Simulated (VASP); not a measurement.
# CsTlS (P-6m2) in VASP: single point with PBE

Aim: the single point of CsTlS with PBE.

All numbers are computed with VASP 6.6.1; they aren't measurements. Logs are shortened: lines on timing, memory, paths and dates and some standing lists are left out, and cuts for length are marked.

### Step 1. The cell of the first run

It takes space group P-6m2 (No. 187, hexagonal). The conventional cell has a = 5.556 Å, b = 5.556 Å, c = 4.392 Å, α = 90.00°, β = 90.00°, γ = 120.00°. Within 4.2 Å of Cs (site symmetry -6m2) lie 3 S at 3.21 Å and 6 Tl at 3.89 Å. Tl (site symmetry -6m2) has 6 S at 3.89 Å and 6 Cs at 3.89 Å and 2 Tl at 4.39 Å within 5.1 Å. S (site symmetry -6m2) has 3 Cs at 3.21 Å and 6 Tl at 3.89 Å within 4.2 Å.

### Step 2. Single point, PBE

Contents of INCAR:

```
SYSTEM = CsTlS
PREC = Accurate ; ENCUT = 500
EDIFF = 1E-6 ; ISMEAR = 0
SIGMA = 0.02 ; LREAL = .FALSE.
LASPH = .TRUE. ; NELM = 120
ALGO = Normal ; ISIF = 2
LWAVE = .FALSE. ; LCHARG = .TRUE.
GGA = PE ; LELF = .TRUE.
LVHAR = .TRUE. ; ISYM = 0
NBANDS = 21 ; GGA_COMPAT = .FALSE.
```

Contents of KPOINTS:

```
Automatic mesh
0
Gamma
  6 6 8
  0.5 0.5 0.5
```

Contents of POSCAR:

```
CsTlS
1.0
    5.5556758916      0.0000000000      0.0000000000
   -2.7778379458      4.8113564574      0.0000000000
    0.0000000000      0.0000000000      4.3923602945
Cs Tl S
1 1 1
Direct
    0.0000000000      0.0000000000      0.5000000000
    0.3333333333      0.6666666667      0.0000000000
    0.6666666667      0.3333333333      0.5000000000
```

Potentials or basis: VASP PAW PBE potentials, release 64 (Cs_sv, Tl_d, S).

On the command line:

```sh
> cat potpaw_PBE.64/Cs_sv/POTCAR potpaw_PBE.64/Tl_d/POTCAR potpaw_PBE.64/S/POTCAR > POTCAR
> mpirun -np 1 vasp_std > vasp.out
```

OUTCAR:

```text
SYSTEM = CsTlS
   PREC = Accurate
   ENCUT = 500
   EDIFF = 1E-6
   ISMEAR = 0
   LREAL = .FALSE.
   LASPH = .TRUE.
   NELM = 120
   ISIF = 2
   GGA = PE
   ISYM = 0

 ion  position               nearest neighbor table
   1  0.000  0.000  0.500-
   2  0.333  0.667  0.000-
   3  0.667  0.333  0.500-

IMPORTANT INFORMATION: All symmetrisations will be switched off!
NOSYMM: (Re-)initialisation of all symmetry stuff for point group C_1.

----------------------------------------------------------------------------------------

                                     Primitive cell

  volume of cell :     117.4093

  direct lattice vectors                    reciprocal lattice vectors
     5.555675892  0.000000000  0.000000000     0.179996101  0.103920797  0.000000000
    -2.777837946  4.811356457  0.000000000     0.000000000  0.207841595  0.000000000
     0.000000000  0.000000000  4.392360295     0.000000000  0.000000000  0.227668027

  length of vectors
     5.555675892  5.555675892  4.392360295     0.207841595  0.207841595  0.227668027

  position of ions in fractional coordinates (direct lattice)
     0.000000000  0.000000000  0.500000000
     0.333333333  0.666666667  0.000000000
     0.666666667  0.333333333  0.500000000

  ion indices of the primitive-cell ions
   primitive index   ion index
                 1           1
                 2           2
                 3           3

----------------------------------------------------------------------------------------

 KPOINTS: Automatic mesh

Automatic generation of k-mesh.
 Grid dimensions read from file:
 generate k-points for:    6    6    8

 Generating k-lattice:

  Cartesian coordinates                     Fractional coordinates (reciprocal lattice)
     0.029999350  0.017320133  0.000000000     0.166666667 -0.000000000  0.000000000
     0.000000000  0.034640266  0.000000000     0.000000000  0.166666667  0.000000000
     0.000000000  0.000000000  0.028458503     0.000000000  0.000000000  0.125000000

  Length of vectors
     0.034640266  0.034640266  0.028458503

  Shift w.r.t. Gamma in fractional coordinates (k-lattice)
     0.500000000  0.500000000  0.500000000

 Subroutine IBZKPT returns following result:
 ===========================================

 Found    432 irreducible k-points:

 Following reciprocal coordinates:
            Coordinates               Weight
  0.083333  0.083333  0.062500      2.000000
 -0.083333  0.166667  0.062500      2.000000
 -0.166667  0.083333  0.062500      2.000000
 -0.083333 -0.083333  0.062500      2.000000
  0.083333 -0.166667  0.062500      2.000000
  0.166667 -0.083333  0.062500      2.000000
[... 16 lines left out ...]
  0.083333  0.500000  0.062500      2.000000
  0.500000 -0.416667  0.062500      2.000000
 [... further k-points ...]
   k-points           NKPTS =    432   k-points in BZ     NKDIM =    432   number of bands    NBANDS=     21
   number of dos      NEDOS =    301   number of ions     NIONS =      3
   total plane-waves  NPLWV =  56448
   dimension x,y,z NGX =    42 NGY =   42 NGZ =   32
   dimension x,y,z NGXF=    84 NGYF=   84 NGZF=   64
   ions per type =               1   1   1
   NGX,Y,Z   is equivalent  to a cutoff of  12.57, 12.57, 12.11 a.u.
   NGXF,Y,Z  is equivalent  to a cutoff of  25.14, 25.14, 24.22 a.u.
 SYSTEM =  CsTlS
   PREC   = accura    normal or accurate (medium, high low for compatibility)
   ISTART =      0    job   : 0-new  1-cont  2-samecut
   ICHARG =      2    charge: 1-file 2-atom 10-const
   ISPIN  =      1    spin polarized calculation?
   LNONCOLLINEAR =      F non collinear calculations
   LSORBIT =      F    spin-orbit coupling
   LASPH  =      T    aspherical Exc in radial PAW
   ENCUT  =  500.0 eV  36.75 Ry    6.06 a.u.  10.13 10.13  8.01*2*pi/ulx,y,z
   NELM   =    120;   NELMIN=  2; NELMDL= -5     # of ELM steps
   EDIFF  = 0.1E-05   stopping-criterion for ELM
   LREAL  =      F    real-space projection
   EDIFFG = 0.1E-04   stopping-criterion for IOM
   NSW    =      0    number of steps for IOM
   IBRION =     -1    ionic relax: 0-MD 1-quasi-New 2-CG
   NFREE  =      0    steps in history (QN), initial steepest desc. (CG)
   ISIF   =      2    stress and relaxation
   ISYM   =      0    0-nonsym 1-usesym 2-fastsym
   POTIM  = 0.5000    time-step for ionic-motion
   TEBEG  =    0.0;   TEEND  =   0.0 temperature during run
   PSTRESS=    0.0 pullay stress
   NELECT =      28.0000    total number of electrons
   NUPDOWN=      -1.0000    fix difference up-down
   EMIN   =  10.00;   EMAX   =-10.00  energy-range for DOS
   EFERMI =   0.00;   METHOD = LEGACY
   ISMEAR =     0;   SIGMA  =   0.02  broadening in eV -4-tet -1-fermi 0-gaus
   EFERMI_NEDOS =   21; number of points for ismear=-14 and -15
   IALGO  =     38    algorithm
   IMIX   =      4    mixing-type and parameters
     AMIX     =   0.40;   BMIX     =  1.00
     AMIX_MAG =   1.60;   BMIX_MAG =  1.00
  volume/ion in A,a.u.               =      39.14       264.11
  Fermi-wavevector in a.u.,A,eV,Ry     =   1.015220  1.918487 14.023131  1.030671
  Thomas-Fermi vector in A             =   2.148493
   LORBIT       =      0    0 simple, 1 ext, 2 COOP (PROOUT), +10 PAW based schemes
   GGA     = PE    functional components
   LHFCALC =     F    Hartree Fock is set to
   AEXX    =    0.0000 exact exchange contribution
   IVDW    =     0    specifies the selected vdW correction
   LEPSILON=     F    determine dielectric tensor
   LRPA    =     F    only Hartree local field effects (RPA)
 non-spin polarized calculation
 Gauss-broadening in eV      SIGMA  =   0.02
  energy-cutoff  :      500.00
  volume of cell :      117.41
 maximum number of plane-waves:      2996
 NGX is ok and might be reduce to    42
   NGX = 21   NGY = 21   NGZ = 17

 number of electron      28.0000002 magnetization

 Free energy of the ion-electron system (eV)
  ---------------------------------------------------
  ext. energy  EPLUGINS =         0.00000000
  ---------------------------------------------------
  free energy    TOTEN  =        -7.93008409 eV

  energy without entropy =       -7.93008409  energy(sigma->0) =       -7.93008409

 E-fermi :   2.1680     XC(G=0):  -8.1219

 val. band max:        2.0031492693   @ k =  -0.4167  -0.3333  -0.0625
 cond. band min:       2.7411846459   @ k =   0.0000   0.0833   0.4375
 fundamental gap:      0.7380353765
 Fermi energy:         2.1680338646

 k-point     1 :       0.0833    0.0833    0.0625
  band No.  band energies     occupation
      1     -19.2591      2.00000
      2      -9.7032      2.00000
      3      -9.6972      2.00000
      4      -9.6948      2.00000
      5      -9.6662      2.00000
      6      -9.6650      2.00000
[... 13 lines left out ...]
     20       8.3975      0.00000
     21       8.9202      0.00000

 k-point     2 :      -0.0833    0.1667    0.0625
  band No.  band energies     occupation
      1     -19.2591      2.00000
      2      -9.7032      2.00000
      3      -9.6972      2.00000
      4      -9.6948      2.00000
      5      -9.6662      2.00000
      6      -9.6650      2.00000
[... 13 lines left out ...]
     20       8.3975      0.00000
     21       8.9202      0.00000

 k-point     3 :      -0.1667    0.0833    0.0625
  band No.  band energies     occupation
      1     -19.2591      2.00000
      2      -9.7032      2.00000
      3      -9.6972      2.00000
      4      -9.6948      2.00000
      5      -9.6662      2.00000
      6      -9.6650      2.00000
[... 13 lines left out ...]
     20       8.3975      0.00000
     21       8.9202      0.00000

 k-point     4 :      -0.0833   -0.0833    0.0625
  band No.  band energies     occupation
      1     -19.2591      2.00000
      2      -9.7032      2.00000
      3      -9.6972      2.00000
      4      -9.6948      2.00000
      5      -9.6662      2.00000
      6      -9.6650      2.00000
[... 13 lines left out ...]
     20       8.3975      0.00000
     21       8.9202      0.00000

 k-point     5 :       0.0833   -0.1667    0.0625
  band No.  band energies     occupation
      1     -19.2591      2.00000
      2      -9.7032      2.00000
      3      -9.6972      2.00000
      4      -9.6948      2.00000
      5      -9.6662      2.00000
      6      -9.6650      2.00000
[... 13 lines left out ...]
     20       8.3975      0.00000
     21       8.9202      0.00000

 k-point     6 :       0.1667   -0.0833    0.0625
  band No.  band energies     occupation
      1     -19.2591      2.00000
      2      -9.7032      2.00000
      3      -9.6972      2.00000
      4      -9.6948      2.00000
      5      -9.6662      2.00000
      6      -9.6650      2.00000
[... 13 lines left out ...]
     20       8.3975      0.00000
     21       8.9202      0.00000

 k-point     7 :       0.2500    0.0833    0.0625
  band No.  band energies     occupation
      1     -19.2544      2.00000
      2      -9.7023      2.00000
      3      -9.6967      2.00000
      4      -9.6898      2.00000
      5      -9.6694      2.00000
      6      -9.6656      2.00000
[... 13 lines left out ...]
     20       8.2402      0.00000
     21       8.8149      0.00000
[... 291 lines left out ...]
      1     -19.2509      2.00000
      2      -9.7013      2.00000
      3      -9.6953      2.00000
      4      -9.6861      2.00000
      5      -9.6715      2.00000
      6      -9.6660      2.00000
[... 13 lines left out ...]
     20       8.1321      0.00000
     21       8.8279      0.00000

 k-point    21 :       0.5000    0.4167    0.0625
  band No.  band energies     occupation
      1     -19.2509      2.00000
      2      -9.7013      2.00000
      3      -9.6953      2.00000
      4      -9.6861      2.00000
      5      -9.6715      2.00000
      6      -9.6660      2.00000
[... 13 lines left out ...]
     20       8.1321      0.00000
     21       8.8279      0.00000

 k-point    22 :      -0.4167   -0.0833    0.0625
  band No.  band energies     occupation
      1     -19.2509      2.00000
      2      -9.7013      2.00000
      3      -9.6953      2.00000
      4      -9.6861      2.00000
      5      -9.6715      2.00000
      6      -9.6660      2.00000
[... 13 lines left out ...]
     20       8.1321      0.00000
     21       8.8279      0.00000

 k-point    23 :       0.0833    0.5000    0.0625
  band No.  band energies     occupation
      1     -19.2509      2.00000
      2      -9.7013      2.00000
      3      -9.6953      2.00000
      4      -9.6861      2.00000
      5      -9.6715      2.00000
      6      -9.6660      2.00000
[... 13 lines left out ...]
     20       8.1321      0.00000
     21       8.8279      0.00000

 k-point    24 :       0.5000   -0.4167    0.0625
  band No.  band energies     occupation
      1     -19.2509      2.00000
      2      -9.7013      2.00000
      3      -9.6953      2.00000
      4      -9.6861      2.00000
      5      -9.6715      2.00000
      6      -9.6660      2.00000
[... 13 lines left out ...]
     20       8.1321      0.00000
     21       8.8279      0.00000

 [... further k-points ...]
[... 5 lines left out ...]
  --------------------------------------------------------------------------------------
  -------------------------------------------------------------------------------------
  Total        0.0553113      0.0553078     -0.0024317     -0.0000010     -0.0000010     -0.0000034
  in kB        0.7547825      0.7547357     -0.0331834     -0.0000133     -0.0000131     -0.0000468
  external PRESSURE =       0.4921116 kB  Pullay stress =       0.0000000 kB

 VOLUME and BASIS-vectors are now :
 -----------------------------------------------------------------------------
  energy-cutoff  :      500.00
  volume of cell :      117.41
      direct lattice vectors                 reciprocal lattice vectors
     5.555675892  0.000000000  0.000000000     0.179996101  0.103920797  0.000000000
    -2.777837946  4.811356457  0.000000000     0.000000000  0.207841595  0.000000000
     0.000000000  0.000000000  4.392360295     0.000000000  0.000000000  0.227668027

 POSITION                                       TOTAL-FORCE (eV/Angst)
 -----------------------------------------------------------------------------------
      0.00000      0.00000      2.19618        -0.000001      0.000000      0.000000
     -0.00000      3.20757      0.00000         0.000001     -0.000000      0.000000
      2.77784      1.60379      2.19618         0.000000      0.000000     -0.000000
 -----------------------------------------------------------------------------------
    total drift:                               -0.000001     -0.000000      0.000001

  FREE ENERGIE OF THE ION-ELECTRON SYSTEM (eV)
  ---------------------------------------------------
  free  energy   TOTEN  =        -7.9300840867 eV

  energy  without entropy=       -7.9300840867  energy(sigma->0) =       -7.93008409
```

It took 19 min on 1 thread of Intel Xeon 8481C, shared host; peak memory 1 GiB.

What came out:

| Item | Value |
| --- | --- |
| Free energy | -7.9301 eV |
| Pressure | 0.0 GPa |
| Band gap on the k mesh | 0.74 eV (least direct gap 1.17 eV) |

Stress tensor (GPa, compression positive):
```
0.08 0.00 0.00
0.00 0.08 0.00
0.00 0.00 0.00
```

Levels at points of the mesh, in eV from the valence-band top:
| k point | band 12 | band 13 | band 14 | band 15 | band 16 | band 17 |
| --- | --- | --- | --- | --- | --- | --- |
| (0.08, 0.08, 0.06) | -1.04 | -0.96 | -0.02 | 2.13 | 2.81 | 3.50 |

Caveat: spin-orbit coupling is left out, which moves the levels of the heavy elements; a shifted mesh leaves out Γ, where band edges can lie. A k mesh can miss the band edges.
